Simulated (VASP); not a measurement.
# TiN (Fm-3m) in VASP: single point with PBE

Aim: the single point of TiN with PBE.

Program: VASP 6.6.1. These are calculated values, not measurements. Logs are shortened: lines on timing, memory, paths and dates and some standing lists are left out, and cuts for length are marked.

### Step 1. The cell of the first run

The structure is cubic, space group Fm-3m (No. 225). Conventional cell: a = 4.210 Å, b = 4.210 Å, c = 4.210 Å, α = 90.00°, β = 90.00°, γ = 90.00°. Ti (site symmetry m-3m) has 6 N at 2.10 Å within 2.8 Å. N (site symmetry m-3m) has 6 Ti at 2.10 Å within 2.8 Å.

### Step 2. Single point, PBE

File INCAR:

```
SYSTEM = TiN
ALGO     = Normal         ! electronic algorithm
EDIFF    = 1E-6           ! SCF threshold, eV
ENCUT    = 600            ! plane-wave cutoff, eV
GGA      = PE             ! functional
GGA_COMPAT= .False.      
ISIF     = 2              ! what is computed and relaxed
ISMEAR   = 0              ! smearing method
LASPH    = .True.         ! aspherical terms in the spheres
LCHARG   = .False.        ! write CHGCAR
LREAL    = .False.        ! projectors in reciprocal space
LWAVE    = .False.        ! write WAVECAR
NBANDS   = 16             ! bands
NELM     = 120            ! most SCF steps
PREC     = Accurate       ! precision mode
SIGMA    = 0.1            ! smearing width, eV
```

File KPOINTS:

```
k-points
0
Gamma
  18 18 18
  0 0 0
```

File POSCAR:

```
TiN
1.0
    0.0000000000      2.1050000000      2.1050000000
    2.1050000000      0.0000000000      2.1050000000
    2.1050000000      2.1050000000      0.0000000000
Ti N
1 1
Direct
    0.0000000000      0.0000000000      0.0000000000
    0.5000000000      0.5000000000      0.5000000000
```

Potentials or basis: VASP PAW PBE potentials, release 64 (Ti_sv, N).

The run is started by

```sh
> cat potpaw_PBE.64/Ti_sv/POTCAR potpaw_PBE.64/N/POTCAR > POTCAR
> mpirun -np 1 vasp_std > vasp.out
```

OUTCAR:

```text
SYSTEM = TiN
   EDIFF = 1E-6
   ENCUT = 600
   GGA = PE
   ISIF = 2
   ISMEAR = 0
   LASPH = .True.
   LREAL = .False.
   NELM = 120
   PREC = Accurate

 ion  position               nearest neighbor table
   1  0.000  0.000  0.000-   2 2.10   2 2.10   2 2.10   2 2.10   2 2.10   2 2.10
   2  0.500  0.500  0.500-   1 2.10   1 2.10   1 2.10   1 2.10   1 2.10   1 2.10

  LATTYP: Found a face centered cubic cell.
 ALAT       =     4.2100000000

  Lattice vectors:

 A1 = (   0.0000000000,   2.1050000000,   2.1050000000)
 A2 = (   2.1050000000,   0.0000000000,   2.1050000000)
 A3 = (   2.1050000000,   2.1050000000,   0.0000000000)

Analysis of symmetry for initial positions (statically):
=====================================================================
 Subroutine PRICEL returns:
 Original cell was already a primitive cell.

 Routine SETGRP: Setting up the symmetry group for a
 face centered cubic supercell.

 Subroutine GETGRP returns: Found 48 space group operations
 (whereof 48 operations were pure point group operations)
 out of a pool of 48 trial point group operations.

The static configuration has the point symmetry O_h .

Analysis of symmetry for dynamics (positions and initial velocities):
=====================================================================
 Subroutine PRICEL returns:
 Original cell was already a primitive cell.

 Routine SETGRP: Setting up the symmetry group for a
 face centered cubic supercell.

 Subroutine GETGRP returns: Found 48 space group operations
 (whereof 48 operations were pure point group operations)
 out of a pool of 48 trial point group operations.

The dynamic configuration has the point symmetry O_h .

 Subroutine INISYM returns: Found 48 space group operations
 (whereof 48 operations are pure point group operations),
 and found     1 'primitive' translations

----------------------------------------------------------------------------------------

                                     Primitive cell

  volume of cell :      18.6546

  direct lattice vectors                    reciprocal lattice vectors
     0.000000000  2.105000000  2.105000000    -0.237529691  0.237529691  0.237529691
     2.105000000  0.000000000  2.105000000     0.237529691 -0.237529691  0.237529691
     2.105000000  2.105000000  0.000000000     0.237529691  0.237529691 -0.237529691

  length of vectors
     2.976919549  2.976919549  2.976919549     0.411413493  0.411413493  0.411413493

  position of ions in fractional coordinates (direct lattice)
     0.000000000  0.000000000  0.000000000
     0.500000000  0.500000000  0.500000000

  ion indices of the primitive-cell ions
   primitive index   ion index
                 1           1
                 2           2

----------------------------------------------------------------------------------------

 KPOINTS: k-points

Automatic generation of k-mesh.
 Grid dimensions read from file:
 generate k-points for:   18   18   18

 Generating k-lattice:

  Cartesian coordinates                     Fractional coordinates (reciprocal lattice)
    -0.013196094  0.013196094  0.013196094     0.055555556  0.000000000  0.000000000
     0.013196094 -0.013196094  0.013196094     0.000000000  0.055555556  0.000000000
     0.013196094  0.013196094 -0.013196094     0.000000000  0.000000000  0.055555556

  Length of vectors
     0.022856305  0.022856305  0.022856305

  Shift w.r.t. Gamma in fractional coordinates (k-lattice)
     0.000000000  0.000000000  0.000000000

 Subroutine IBZKPT returns following result:
 ===========================================

 Found    195 irreducible k-points:

 Following reciprocal coordinates:
            Coordinates               Weight
  0.000000  0.000000  0.000000      1.000000
  0.055556  0.000000  0.000000      8.000000
  0.111111  0.000000  0.000000      8.000000
  0.166667  0.000000  0.000000      8.000000
  0.222222  0.000000  0.000000      8.000000
  0.277778  0.000000  0.000000      8.000000
[... 16 lines left out ...]
 -0.277778  0.055556  0.000000     24.000000
 -0.222222  0.055556  0.000000     24.000000
 [... further k-points ...]
   k-points           NKPTS =    195   k-points in BZ     NKDIM =    195   number of bands    NBANDS=     16
   number of dos      NEDOS =    301   number of ions     NIONS =      2
   total plane-waves  NPLWV =  13824
   dimension x,y,z NGX =    24 NGY =   24 NGZ =   24
   dimension x,y,z NGXF=    48 NGYF=   48 NGZF=   48
   ions per type =               1   1
   NGX,Y,Z   is equivalent  to a cutoff of  13.40, 13.40, 13.40 a.u.
   NGXF,Y,Z  is equivalent  to a cutoff of  26.81, 26.81, 26.81 a.u.
 SYSTEM =  TiN
   PREC   = accura    normal or accurate (medium, high low for compatibility)
   ISTART =      0    job   : 0-new  1-cont  2-samecut
   ICHARG =      2    charge: 1-file 2-atom 10-const
   ISPIN  =      1    spin polarized calculation?
   LNONCOLLINEAR =      F non collinear calculations
   LSORBIT =      F    spin-orbit coupling
   LASPH  =      T    aspherical Exc in radial PAW
   ENCUT  =  600.0 eV  44.10 Ry    6.64 a.u.   5.95  5.95  5.95*2*pi/ulx,y,z
   NELM   =    120;   NELMIN=  2; NELMDL= -5     # of ELM steps
   EDIFF  = 0.1E-05   stopping-criterion for ELM
   LREAL  =      F    real-space projection
   EDIFFG = 0.1E-04   stopping-criterion for IOM
   NSW    =      0    number of steps for IOM
   IBRION =     -1    ionic relax: 0-MD 1-quasi-New 2-CG
   NFREE  =      0    steps in history (QN), initial steepest desc. (CG)
   ISIF   =      2    stress and relaxation
   ISYM   =      2    0-nonsym 1-usesym 2-fastsym
   POTIM  = 0.5000    time-step for ionic-motion
   TEBEG  =    0.0;   TEEND  =   0.0 temperature during run
   PSTRESS=    0.0 pullay stress
   NELECT =      17.0000    total number of electrons
   NUPDOWN=      -1.0000    fix difference up-down
   EMIN   =  10.00;   EMAX   =-10.00  energy-range for DOS
   EFERMI =   0.00;   METHOD = LEGACY
   ISMEAR =     0;   SIGMA  =   0.10  broadening in eV -4-tet -1-fermi 0-gaus
   EFERMI_NEDOS =   21; number of points for ismear=-14 and -15
   IALGO  =     38    algorithm
   IMIX   =      4    mixing-type and parameters
     AMIX     =   0.40;   BMIX     =  1.00
     AMIX_MAG =   1.60;   BMIX_MAG =  1.00
  volume/ion in A,a.u.               =       9.33        62.94
  Fermi-wavevector in a.u.,A,eV,Ry     =   1.587190  2.999355 34.275436  2.519173
  Thomas-Fermi vector in A             =   2.686386
   LORBIT       =      0    0 simple, 1 ext, 2 COOP (PROOUT), +10 PAW based schemes
   GGA     = PE    functional components
   LHFCALC =     F    Hartree Fock is set to
   AEXX    =    0.0000 exact exchange contribution
   IVDW    =     0    specifies the selected vdW correction
   LEPSILON=     F    determine dielectric tensor
   LRPA    =     F    only Hartree local field effects (RPA)
 non-spin polarized calculation
 Gauss-broadening in eV      SIGMA  =   0.10
  energy-cutoff  :      600.00
  volume of cell :       18.65
 maximum number of plane-waves:       636
   NGX = 11   NGY = 11   NGZ = 11

 number of electron      16.9999999 magnetization

 Free energy of the ion-electron system (eV)
  ---------------------------------------------------
  ext. energy  EPLUGINS =         0.00000000
  ---------------------------------------------------
  free energy    TOTEN  =       -19.62632151 eV

  energy without entropy =      -19.62221586  energy(sigma->0) =      -19.62426869

 E-fermi :  11.7600     XC(G=0): -13.1449

 val. band max:       11.7270434869   @ k =  -0.1667   0.1111   0.0000
 cond. band min:      11.7659235240   @ k =   0.1111   0.0556   0.0000
 fundamental gap:      0.0388800371
 Fermi energy:        11.7599560362

 k-point     1 :       0.0000    0.0000    0.0000
  band No.  band energies     occupation
      1     -46.0801      2.00000
      2     -22.0431      2.00000
      3     -22.0431      2.00000
      4     -22.0431      2.00000
      5      -5.4854      2.00000
      6       9.6823      2.00000
[... 8 lines left out ...]
     15      24.9999      0.00000
     16      31.8093      0.00000

 k-point     2 :       0.0556    0.0000    0.0000
  band No.  band energies     occupation
      1     -46.0769      2.00000
      2     -22.0654      2.00000
      3     -22.0449      2.00000
      4     -22.0449      2.00000
      5      -5.4226      2.00000
      6       9.3104      2.00000
[... 8 lines left out ...]
     15      25.0565      0.00000
     16      31.7205      0.00000

 k-point     3 :       0.1111    0.0000    0.0000
  band No.  band energies     occupation
      1     -46.0677      2.00000
      2     -22.1290      2.00000
      3     -22.0502      2.00000
      4     -22.0502      2.00000
      5      -5.2392      2.00000
      6       8.5146      2.00000
[... 8 lines left out ...]
     15      25.1534      0.00000
     16      31.4432      0.00000

 k-point     4 :       0.1667    0.0000    0.0000
  band No.  band energies     occupation
      1     -46.0535      2.00000
      2     -22.2252      2.00000
      3     -22.0581      2.00000
      4     -22.0581      2.00000
      5      -4.9495      2.00000
      6       7.5724      2.00000
[... 8 lines left out ...]
     15      25.1311      0.00000
     16      30.8849      0.00000
[... 324 lines left out ...]
 k-point    22 :      -0.3333    0.0556    0.0000
  band No.  band energies     occupation
      1     -45.9931      2.00000
      2     -22.6022      2.00000
      3     -22.1138      2.00000
      4     -22.0846      2.00000
      5      -3.5704      2.00000
      6       4.5949      2.00000
[... 8 lines left out ...]
     15      24.9963      0.00000
     16      27.4623      0.00000

 k-point    23 :      -0.2778    0.0556    0.0000
  band No.  band energies     occupation
      1     -46.0096      2.00000
      2     -22.4993      2.00000
      3     -22.1057      2.00000
      4     -22.0734      2.00000
      5      -3.9852      2.00000
      6       5.3438      2.00000
[... 8 lines left out ...]
     15      24.7956      0.00000
     16      28.2462      0.00000

 k-point    24 :      -0.2222    0.0556    0.0000
  band No.  band energies     occupation
      1     -46.0278      2.00000
      2     -22.3832      2.00000
      3     -22.0949      2.00000
      4     -22.0625      2.00000
      5      -4.4071      2.00000
      6       6.1984      2.00000
[... 8 lines left out ...]
     15      24.8839      0.00000
     16      29.0883      0.00000

 [... further k-points ...]
[... 5 lines left out ...]
  --------------------------------------------------------------------------------------
  -------------------------------------------------------------------------------------
  Total        0.9318134      0.9318134      0.9318134      0.0000000     -0.0000000      0.0000000
  in kB       80.0300813     80.0300813     80.0300813      0.0000000     -0.0000000      0.0000000
  external PRESSURE =      80.0300813 kB  Pullay stress =       0.0000000 kB

 VOLUME and BASIS-vectors are now :
 -----------------------------------------------------------------------------
  energy-cutoff  :      600.00
  volume of cell :       18.65
      direct lattice vectors                 reciprocal lattice vectors
     0.000000000  2.105000000  2.105000000    -0.237529691  0.237529691  0.237529691
     2.105000000  0.000000000  2.105000000     0.237529691 -0.237529691  0.237529691
     2.105000000  2.105000000  0.000000000     0.237529691  0.237529691 -0.237529691

 POSITION                                       TOTAL-FORCE (eV/Angst)
 -----------------------------------------------------------------------------------
      0.00000      0.00000      0.00000        -0.000000     -0.000000     -0.000000
      2.10500      2.10500      2.10500         0.000000      0.000000      0.000000
 -----------------------------------------------------------------------------------
    total drift:                                0.000000     -0.000000     -0.000000

  FREE ENERGIE OF THE ION-ELECTRON SYSTEM (eV)
  ---------------------------------------------------
  free  energy   TOTEN  =       -19.6263215146 eV

  energy  without entropy=      -19.6222158602  energy(sigma->0) =      -19.62426869
```

Run time: 30 s. Hardware: 1 thread of Intel Xeon 8481C, shared host; peak memory 0.2 GiB.

What came out:

```yaml
Free_energy: -19.6263 eV
Pressure: 8.0 GPa
Band_gap_on_the_k_mesh: zero (an odd number of electrons rules out a gap without spin polarisation)
```

Levels at points of the mesh, in eV from the Fermi level:
```csv
k point,band 7,band 8,band 9,band 10,band 11,band 12
"(0.00, 0.00, 0.00)",-2.08,-2.08,-0.64,-0.64,-0.64,0.60
"(0.50, 0.00, 0.00)",-5.60,-5.60,1.74,1.74,2.44,5.90
"(0.50, 0.50, 0.00)",-3.27,-3.27,-3.16,1.69,2.47,2.47
```

Caveat: the cell stands under pressure; an odd number of electrons without spin polarisation forces a metal; a magnetic or distorted state may lie lower.

The gap in the log of VASP goes by the Fermi energy; the results here count the filled bands.